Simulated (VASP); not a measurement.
Input of a VASP 6.6.1 run:

POSCAR

```
BiB
1.0
    0.0548974893      2.7448744634      2.7448744634
    2.7448744634      0.0548974893      2.7448744634
    2.7997719526      2.7997719526     -0.0000000001
B Bi
1 1
Direct
    0.0020686084      0.0020686084     -0.0020686084
    0.2479313916      0.2479313916      0.2520686084
```

Contents of INCAR.step1:

```
ALGO = Normal ; EDIFF = 1E-5
ENCUT = 520 ; GGA = PE
ISIF = 2 ; ISMEAR = -1
KPAR = 2 ; LASPH = T
LCHARG = F ; LREAL = F
LWAVE = T ; NBANDS = 16
NELM = 80 ; PREC = Accurate
SIGMA = 0.02
```

Contents of INCAR.step2:

```
ALGO = Normal ; EDIFF = 1E-6
ENCUT = 520 ; GGA = PE
HFSCREEN = 0.2079 ; ISIF = 2
ISMEAR = -1 ; ISTART = 1
KPAR = 2 ; LASPH = T
LCHARG = F ; LHFCALC = T
LREAL = F ; LWAVE = F
NBANDS = 16 ; NELM = 80
PREC = Accurate ; PRECFOCK = Normal
SIGMA = 0.02
```

The input KPOINTS:

```
k-points
0
Gamma
  6 6 6
```

Potentials or basis: VASP PAW PBE potentials, release 64 (B, Bi_d).

Run with:

```console
$ cat potpaw_PBE.64/B/POTCAR potpaw_PBE.64/Bi_d/POTCAR > POTCAR
$ cp INCAR.step1 INCAR
$ mpirun -np 2 vasp_std > vasp.out
$ cp INCAR.step2 INCAR
$ mpirun -np 2 vasp_std > vasp.out
```

**Question.** What does it give for the pressure?

**Answer.** -1.7 GPa.

**Question.** What does it give for the band gap on the k mesh?

**Answer.** 0.58 eV (least direct gap 0.70 eV).

**Question.** What does it give for the largest force?

**Answer.** 0.018 eV/Å.

Stress tensor (GPa, compression positive):
```
-1.66 -3.26  0.00
-3.26 -1.66  0.00
 0.00  0.00 -1.84
```

Caveat: the cell differs from its parent crystal (shear xy strain +4.0%); the structure was generated, so it needn't be the stable form of BiB; the PAW data sets were made with another functional, which shifts forces and pressure a little; spin-orbit coupling is left out, which moves the levels of the heavy elements. A k mesh can miss the band edges.

Timing: the HSE06 single point behind this (2 atoms in its input) took 45 min of wall time on 2 MPI ranks of Intel Xeon Platinum 8488C (Sapphire Rapids). The host was shared with other jobs, which can slow a run.
